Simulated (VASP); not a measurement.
# GeSe in VASP: further runs

GeSe is run at these levels: PBE+D3(BJ); tasks: single point.

All numbers are computed with VASP 6.6.1; they aren't measurements. Logs are shortened: lines on timing, memory, paths and dates and some standing lists are left out, and cuts for length are marked.

### Step 1. The cell of the first run

The cell holds a slab with vacuum, 8 atoms: a = 3.963 Å, b = 4.233 Å, c = 22.702 Å, α = 90.00°, β = 90.00°, γ = 90.00°.

### Step 2. Single point, PBE+D3(BJ) (layers slid over each other)

INCAR reads:

```
SYSTEM = GeSe
PREC     = Accurate       ! precision mode
ENCUT    = 410            ! plane-wave cutoff, eV
EDIFF    = 1E-6           ! SCF threshold, eV
ISMEAR   = 0              ! smearing method
SIGMA    = 0.05           ! smearing width, eV
LREAL    = .FALSE.        ! projectors in reciprocal space
LASPH    = .TRUE.         ! aspherical terms in the spheres
NELM     = 120            ! most SCF steps
ALGO     = Normal         ! electronic algorithm
ISIF     = 2              ! what is computed and relaxed
LWAVE    = .FALSE.        ! write WAVECAR
LCHARG   = .TRUE.         ! write CHGCAR
LDIPOL   = .TRUE.       
IDIPOL   = 3            
DIPOL    = 0.5 0.5 0.382
GGA      = PE             ! functional
IVDW     = 12             ! dispersion correction
LELF     = .TRUE.         ! ELF
LVHAR    = .TRUE.       
LVACPOTAV= .TRUE.       
NBANDS   = 50             ! bands
GGA_COMPAT= .FALSE.      
NELMDL   = -8
```

KPOINTS reads:

```
regular mesh
0
G
  7 6 1
  0 0 0
```

POSCAR reads:

```
GeSe
1.0
    3.9628573026      0.0000000000      0.0000000000
    0.0000000000      4.2334888203      0.0000000000
    0.0000000000      0.0000000000     22.7020382474
Ge Se
4 4
Direct
    0.7500000000      0.5989648969      0.2021365096
    0.2500000000      0.0989648969      0.3088757175
    1.4166666667      1.4322982303      0.4559031124
    0.9166666667      0.9322982303      0.5626423203
    0.2500000000      0.0174857355      0.1982200872
    0.7500000000      0.5174857355      0.3127921399
    0.9166666667      0.8508190688      0.4519866900
    1.4166666667      1.3508190688      0.5665587428
```

Potentials or basis: VASP PAW PBE potentials, release 64 (Ge_d, Se).

On the command line:

```console
> cat potpaw_PBE.64/Ge_d/POTCAR potpaw_PBE.64/Se/POTCAR > POTCAR
> mpirun -np 1 vasp_std > vasp.out
```

OUTCAR:

```text
SYSTEM = GeSe
   PREC = Accurate
   ENCUT = 410
   EDIFF = 1E-6
   ISMEAR = 0
   LREAL = .FALSE.
   LASPH = .TRUE.
   NELM = 120
   ISIF = 2
   GGA = PE
   IVDW = 12
   NELMDL = -8
 IVDW          = 12

 ion  position               nearest neighbor table
   1  0.750  0.599  0.202-   6 2.54   5 2.66   5 2.66
   2  0.250  0.099  0.309-   5 2.54   6 2.66   6 2.66
   3  0.417  0.432  0.456-   8 2.54   7 2.66   7 2.66
   4  0.917  0.932  0.563-   7 2.54   8 2.66   8 2.66
   5  0.250  0.017  0.198-   2 2.54   1 2.66   1 2.66
   6  0.750  0.517  0.313-   1 2.54   2 2.66   2 2.66
   7  0.917  0.851  0.452-   4 2.54   3 2.66   3 2.66
   8  0.417  0.351  0.567-   3 2.54   4 2.66   4 2.66

  LATTYP: Found a simple orthorhombic cell.
 ALAT       =     3.9628573026
 B/A-ratio  =     1.0682920169
 C/A-ratio  =     5.7287044458

  Lattice vectors:

 A1 = (   3.9628573026,   0.0000000000,   0.0000000000)
 A2 = (   0.0000000000,   4.2334888203,   0.0000000000)
 A3 = (   0.0000000000,   0.0000000000,  22.7020382474)

Analysis of symmetry for initial positions (statically):
=====================================================================
 Subroutine PRICEL returns:
 Original cell was already a primitive cell.

 Routine SETGRP: Setting up the symmetry group for a
 simple orthorhombic supercell.

 Subroutine GETGRP returns: Found  1 space group operations
 (whereof  1 operations were pure point group operations)
 out of a pool of  8 trial point group operations.

The static configuration has the point symmetry C_1 .

Analysis of symmetry for dynamics (positions and initial velocities):
=====================================================================
 Subroutine PRICEL returns:
 Original cell was already a primitive cell.

 Routine SETGRP: Setting up the symmetry group for a
 simple orthorhombic supercell.

 Subroutine GETGRP returns: Found  1 space group operations
 (whereof  1 operations were pure point group operations)
 out of a pool of  8 trial point group operations.

The dynamic configuration has the point symmetry C_1 .

 Subroutine INISYM returns: Found  1 space group operations
 (whereof  1 operations are pure point group operations),
 and found     1 'primitive' translations

----------------------------------------------------------------------------------------

                                     Primitive cell

  volume of cell :     380.8656

  direct lattice vectors                    reciprocal lattice vectors
     3.962857303  0.000000000  0.000000000     0.252343177  0.000000000  0.000000000
     0.000000000  4.233488820  0.000000000     0.000000000  0.236211797  0.000000000
     0.000000000  0.000000000 22.702038247     0.000000000  0.000000000  0.044048908

  length of vectors
     3.962857303  4.233488820 22.702038247     0.252343177  0.236211797  0.044048908

  position of ions in fractional coordinates (direct lattice)
     0.750000000  0.598964897  0.202136510
     0.250000000  0.098964897  0.308875718
     0.416666667  0.432298230  0.455903112
     0.916666667  0.932298230  0.562642320
     0.250000000  0.017485736  0.198220087
     0.750000000  0.517485736  0.312792140
     0.916666667  0.850819069  0.451986690
     0.416666667  0.350819069  0.566558743

  ion indices of the primitive-cell ions
   primitive index   ion index
                 1           1
                 2           2
                 3           3
                 4           4
                 5           5
                 6           6
                 7           7
                 8           8

----------------------------------------------------------------------------------------

 KPOINTS: regular mesh

Automatic generation of k-mesh.
 Grid dimensions read from file:
 generate k-points for:    7    6    1

 Generating k-lattice:

  Cartesian coordinates                     Fractional coordinates (reciprocal lattice)
     0.036049025  0.000000000  0.000000000     0.142857143  0.000000000  0.000000000
     0.000000000  0.039368633  0.000000000     0.000000000  0.166666667  0.000000000
     0.000000000  0.000000000  0.044048908     0.000000000  0.000000000  1.000000000

  Length of vectors
     0.036049025  0.039368633  0.044048908

  Shift w.r.t. Gamma in fractional coordinates (k-lattice)
     0.000000000  0.000000000  0.000000000

 Subroutine IBZKPT returns following result:
 ===========================================

 Found     22 irreducible k-points:

 Following reciprocal coordinates:
            Coordinates               Weight
  0.000000  0.000000  0.000000      1.000000
  0.142857  0.000000  0.000000      2.000000
  0.285714  0.000000  0.000000      2.000000
  0.428571  0.000000  0.000000      2.000000
  0.000000  0.166667  0.000000      2.000000
  0.142857  0.166667  0.000000      2.000000
[... 14 lines left out ...]
  0.285714  0.500000  0.000000      2.000000
  0.428571  0.500000  0.000000      2.000000
   k-points           NKPTS =     22   k-points in BZ     NKDIM =     22   number of bands    NBANDS=     50
   number of dos      NEDOS =    301   number of ions     NIONS =      8
   total plane-waves  NPLWV = 117600
   dimension x,y,z NGX =    28 NGY =   28 NGZ =  150
   dimension x,y,z NGXF=    56 NGYF=   56 NGZF=  300
   ions per type =               4   4
   NGX,Y,Z   is equivalent  to a cutoff of  11.75, 11.00, 10.98 a.u.
   NGXF,Y,Z  is equivalent  to a cutoff of  23.49, 21.99, 21.97 a.u.
 SYSTEM =  GeSe
   PREC   = accura    normal or accurate (medium, high low for compatibility)
   ISTART =      0    job   : 0-new  1-cont  2-samecut
   ICHARG =      2    charge: 1-file 2-atom 10-const
   ISPIN  =      1    spin polarized calculation?
   LNONCOLLINEAR =      F non collinear calculations
   LSORBIT =      F    spin-orbit coupling
   LASPH  =      T    aspherical Exc in radial PAW
   ENCUT  =  410.0 eV  30.13 Ry    5.49 a.u.   6.54  6.99 37.48*2*pi/ulx,y,z
   NELM   =    120;   NELMIN=  2; NELMDL= -8     # of ELM steps
   EDIFF  = 0.1E-05   stopping-criterion for ELM
   LREAL  =      F    real-space projection
   EDIFFG = 0.1E-04   stopping-criterion for IOM
   NSW    =      0    number of steps for IOM
   IBRION =     -1    ionic relax: 0-MD 1-quasi-New 2-CG
   NFREE  =      0    steps in history (QN), initial steepest desc. (CG)
   ISIF   =      2    stress and relaxation
   ISYM   =      2    0-nonsym 1-usesym 2-fastsym
   POTIM  = 0.5000    time-step for ionic-motion
   TEBEG  =    0.0;   TEEND  =   0.0 temperature during run
   PSTRESS=    0.0 pullay stress
   NELECT =      80.0000    total number of electrons
   NUPDOWN=      -1.0000    fix difference up-down
   EMIN   =  10.00;   EMAX   =-10.00  energy-range for DOS
   EFERMI =   0.00;   METHOD = LEGACY
   ISMEAR =     0;   SIGMA  =   0.05  broadening in eV -4-tet -1-fermi 0-gaus
   EFERMI_NEDOS =   21; number of points for ismear=-14 and -15
   IALGO  =     38    algorithm
   IMIX   =      4    mixing-type and parameters
     AMIX     =   0.40;   BMIX     =  1.00
     AMIX_MAG =   1.60;   BMIX_MAG =  1.00
  volume/ion in A,a.u.               =      47.61       321.28
  Fermi-wavevector in a.u.,A,eV,Ry     =   0.973153  1.838992 12.885069  0.947026
  Thomas-Fermi vector in A             =   2.103509
   LORBIT       =      0    0 simple, 1 ext, 2 COOP (PROOUT), +10 PAW based schemes
   GGA     = PE    functional components
   LHFCALC =     F    Hartree Fock is set to
   AEXX    =    0.0000 exact exchange contribution
   IVDW    =    12    specifies the selected vdW correction
   LEPSILON=     F    determine dielectric tensor
   LRPA    =     F    only Hartree local field effects (RPA)
 non-spin polarized calculation
 Gauss-broadening in eV      SIGMA  =   0.05
  energy-cutoff  :      410.00
  volume of cell :      380.87
 maximum number of plane-waves:      7222
 NGX is ok and might be reduce to    28
   NGX = 13   NGY = 13   NGZ = 75

 dipolmoment           0.000000      0.000000     -0.000005 electrons x Angstroem

 number of electron      79.9999962 magnetization

 dipolmoment           0.000000      0.000000      0.002207 electrons x Angstroem

 Free energy of the ion-electron system (eV)
  ---------------------------------------------------
  ext. energy  EPLUGINS =         0.00000000
  ---------------------------------------------------
  free energy    TOTEN  =       -33.71373765 eV

  energy without entropy =      -33.71373765  energy(sigma->0) =      -33.71373765

 E-fermi :  -0.0446     XC(G=0):  -5.3594

 val. band max:       -0.3400604693   @ k =   0.0000   0.3333   0.0000
 cond. band min:       0.8249016222   @ k =   0.4286   0.0000   0.0000
 fundamental gap:      1.1649620915
 Fermi energy:        -0.0445862380

 k-point     1 :       0.0000    0.0000    0.0000
  band No.  band energies     occupation
      1     -24.8272      2.00000
      2     -24.8270      2.00000
      3     -24.8264      2.00000
      4     -24.8254      2.00000
      5     -24.8205      2.00000
      6     -24.8194      2.00000
[... 42 lines left out ...]
     49       3.9996      0.00000
     50       4.4868      0.00000

 k-point     2 :       0.1429    0.0000    0.0000
  band No.  band energies     occupation
      1     -24.8281      2.00000
      2     -24.8272      2.00000
      3     -24.8259      2.00000
      4     -24.8244      2.00000
      5     -24.8212      2.00000
      6     -24.8184      2.00000
[... 42 lines left out ...]
     49       4.1730      0.00000
     50       4.4445      0.00000

 k-point     3 :       0.2857    0.0000    0.0000
  band No.  band energies     occupation
      1     -24.8296      2.00000
      2     -24.8286      2.00000
      3     -24.8248      2.00000
      4     -24.8222      2.00000
      5     -24.8214      2.00000
      6     -24.8165      2.00000
[... 42 lines left out ...]
     49       3.2681      0.00000
     50       3.3252      0.00000

 k-point     4 :       0.4286    0.0000    0.0000
  band No.  band energies     occupation
      1     -24.8306      2.00000
      2     -24.8298      2.00000
      3     -24.8255      2.00000
      4     -24.8205      2.00000
      5     -24.8200      2.00000
      6     -24.8150      2.00000
[... 893 lines left out ...]
 k-point    21 :       0.2857    0.5000    0.0000
  band No.  band energies     occupation
      1     -24.8316      2.00000
      2     -24.8306      2.00000
      3     -24.8263      2.00000
      4     -24.8217      2.00000
      5     -24.8213      2.00000
      6     -24.8163      2.00000
[... 42 lines left out ...]
     49       4.7394      0.00000
     50       4.7501      0.00000

 k-point    22 :       0.4286    0.5000    0.0000
  band No.  band energies     occupation
      1     -24.8333      2.00000
      2     -24.8323      2.00000
      3     -24.8279      2.00000
      4     -24.8200      2.00000
      5     -24.8196      2.00000
      6     -24.8146      2.00000
[... 42 lines left out ...]
     49       5.1166      0.00000
     50       5.1568      0.00000

------------------------ aborting loop because EDIFF is reached ----------------------------------------

 Edisp (eV)   -2.30828

 E8    (eV) :    -1.0215

  FORCE on cell =-STRESS in cart. coord.  units (eV):
  Direction    XX          YY          ZZ          XY          YZ          ZX
  --------------------------------------------------------------------------------------
  -------------------------------------------------------------------------------------
  Total       0.12687     0.33681     0.27876     0.06949     0.34656     0.07465
  in kB       0.53369     1.41684     1.17265     0.29234     1.45785     0.31403
  external pressure =        1.04 kB  Pullay stress =        0.00 kB

 VOLUME and BASIS-vectors are now :
 -----------------------------------------------------------------------------
  energy-cutoff  :      410.00
  volume of cell :      380.87
      direct lattice vectors                 reciprocal lattice vectors
     3.962857303  0.000000000  0.000000000     0.252343177  0.000000000  0.000000000
     0.000000000  4.233488820  0.000000000     0.000000000  0.236211797  0.000000000
     0.000000000  0.000000000 22.702038247     0.000000000  0.000000000  0.044048908

 POSITION                                       TOTAL-FORCE (eV/Angst)
 -----------------------------------------------------------------------------------
      2.97214      2.53571      4.58891         0.005002      0.010706     -0.069464
      0.99071      0.41897      7.01211         0.004863     -0.043362      0.214630
      1.65119      1.83013     10.34993         0.023797      0.026652     -0.148722
      3.63262      3.94687     12.77313         0.000621     -0.003721      0.042329
      0.99071      0.07403      4.50000        -0.015450     -0.036149     -0.092079
      2.97214      2.19077      7.10102        -0.004719     -0.010037     -0.031990
      3.63262      3.60193     10.26102        -0.017933      0.046981      0.036443
      1.65119      1.48519     12.86204         0.003819      0.008930      0.048852
 -----------------------------------------------------------------------------------
    total drift:                               -0.000403     -0.001249      0.003770

  FREE ENERGIE OF THE ION-ELECTRON SYSTEM (eV)
  ---------------------------------------------------
  free  energy   TOTEN  =       -36.0220215569 eV

  energy  without entropy=      -36.0220215569  energy(sigma->0) =      -36.02202156

 vacuum level on the upper side and lower side of the slab         4.321         4.297
```

Wall time 7.6 min (1 thread of Oxide Virtual Turin-like, shared host); peak memory 0.43 GiB.

What came out:

* Free energy: -36.0220 eV
* Largest force: 0.219 eV/Å
* Band gap on the k mesh: 1.17 eV (least direct gap 1.40 eV)
* Dispersion energy per atom: -0.289 eV

Forces in eV/Å, atoms in the order of the input:
```
Ge   0.005  0.011 -0.069
Ge   0.005 -0.043  0.215
Ge   0.024  0.027 -0.149
Ge   0.001 -0.004  0.042
Se  -0.015 -0.036 -0.092
Se  -0.005 -0.010 -0.032
Se  -0.018  0.047  0.036
Se   0.004  0.009  0.049
```

Caveat: the cell differs from its parent crystal (layers slid over each other).

### Step 3. Single point, PBE+D3(BJ) (layers slid over each other)

INCAR reads:

```
PREC     = Accurate       # precision mode
ENCUT    = 410            # plane-wave cutoff, eV
EDIFF    = 1E-6           # SCF threshold, eV
ISMEAR   = 0              # smearing method
SIGMA    = 0.05           # smearing width, eV
LREAL    = F              # projectors in reciprocal space
LASPH    = T              # aspherical terms in the spheres
NELM     = 120            # most SCF steps
ALGO     = Normal         # electronic algorithm
ISIF     = 2              # what is computed and relaxed
LWAVE    = F              # write WAVECAR
LCHARG   = F              # write CHGCAR
LDIPOL   = T            
IDIPOL   = 3            
DIPOL    = 0.5 0.5 0.382
GGA      = PE             # functional
IVDW     = 12             # dispersion correction
NBANDS   = 50             # bands
GGA_COMPAT= F            
NELMDL   = -8
```

KPOINTS reads:

```
Automatic mesh
0
Gamma
  7 6 1
```

POSCAR reads:

```
GeSe
1.0
    3.9628573026      0.0000000000      0.0000000000
    0.0000000000      4.2334888203      0.0000000000
    0.0000000000      0.0000000000     22.7020382474
Ge Se
4 4
Direct
    0.7500000000      0.5989648969      0.2021365096
    0.2500000000      0.0989648969      0.3088757175
    1.5833333333      1.2656315636      0.4559031124
    1.0833333333      0.7656315636      0.5626423203
    0.2500000000      0.0174857355      0.1982200872
    0.7500000000      0.5174857355      0.3127921399
    1.0833333333      0.6841524021      0.4519866900
    1.5833333333      1.1841524021      0.5665587428
```

Potentials or basis: VASP PAW PBE potentials, release 64 (Ge_d, Se).

On the command line:

```console
> cat potpaw_PBE.64/Ge_d/POTCAR potpaw_PBE.64/Se/POTCAR > POTCAR
> mpirun -np 1 vasp_std > vasp.out
```

Run time: 7.4 min. Hardware: 1 thread of Oxide Virtual Turin-like, shared host; peak memory 0.43 GiB.

It converged, with:

| Property | Result |
| --- | --- |
| Free energy | -36.0048 eV |
| Largest force | 0.190 eV/Å |
| Band gap on the k mesh | 1.14 eV (least direct gap 1.45 eV) |
| Dispersion energy per atom | -0.288 eV |

Forces on the atoms (eV/Å):
```
Ge  -0.005  0.005 -0.073
Ge   0.008 -0.052  0.182
Ge   0.019  0.029 -0.140
Ge   0.012 -0.018  0.049
Se  -0.025 -0.028 -0.065
Se  -0.051  0.039 -0.061
Se   0.033  0.026  0.055
Se   0.010 -0.001  0.053
```

Levels at points of the mesh, in eV from the valence-band top:
```
           k point  band 36  band 37  band 38  band 39  band 40  band 41  band 42  band 43  band 44  band 45
(0.00, 0.00, 0.00)    -1.88    -1.73    -1.65    -0.81    -0.45     1.37     2.72     2.87     2.94     3.56
(0.00, 0.50, 0.00)    -1.79    -0.42    -0.39    -0.29    -0.26     1.58     1.60     1.64     1.72     2.21
```

Caveat: the cell differs from its parent crystal (layers slid over each other).
